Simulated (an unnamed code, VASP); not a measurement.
# TePt in VASP and in the unnamed code

```
Te Pt
1.0
     4.22315    0.00000    0.00000
    -2.11157    3.65735    0.00000
     0.16625    0.00000    5.54165
Te Pt
2 2
Cartesian
  0.0416 2.4353 1.3854
  2.2363 1.2220 4.1562
  0.0000 0.0000 0.0000
  0.0831 0.0000 2.7708
```

Change from the starting cell: shear of c along a, cell held, atoms relaxed: +3.0 %.

Alike in both runs: functional PBEsol; k mesh 12 × 12 × 10; occupations gaussian, width 0.1 eV; no spin polarisation.

The unnamed code relaxed the structure, and its values are those at the end. VASP's run is a single point on that final structure, the one shown.

```csv
,VASP,unnamed code
version,VASP 6.6.1,unnamed code
potentials or method,"VASP PAW PBE potentials, release 64 (Te, Pt), cutoff 520 eV","scalar-relativistic, plane waves, PAW"
valence electrons in the cell,32,68
```

VASP gave:

```
gap on the k mesh at the Fermi level (eV) : none
pressure (GPa)                            : -0.1
rms of the force components (eV/Å)        : 0.003
```

**Question.** Estimate the unnamed code's values.

**Answer.** gap on the k mesh at the Fermi level (eV): none; pressure (GPa): 0.1; rms of the force components (eV/Å): 0.003.

VASP's potentials were made for PBE, not for PBEsol. A gap of «none» marks a metal or a gap that the smearing closes. VASP's potentials hold 32 valence electrons a cell and the unnamed code's 68, so a difference there can come from the potentials and not from the codes. The unnamed code's warnings: stress scf threshold loose.

Neither program's run includes spin-orbit coupling.

Cost of the runs:

|  | VASP | unnamed code |
| --- | --- | --- |
| wall time | not given | 130 s |
| run on | 1 core | 1 thread |
| processor | AMD EPYC 9R45 (Zen 5) | Arm Neoverse V2 |
| launch command | `mpirun -np 1 vasp_std > vasp.out` | `dft run input.yaml --threads 1 --pin off --max-ram 2560MiB --backend cpu --events-out ev --progress --plain --runs-dir out` |

Each time is that of a single run on a host shared with other jobs, which can slow it. The unnamed code's time covers its whole relaxation, of 2 steps. The unnamed code was a development build.
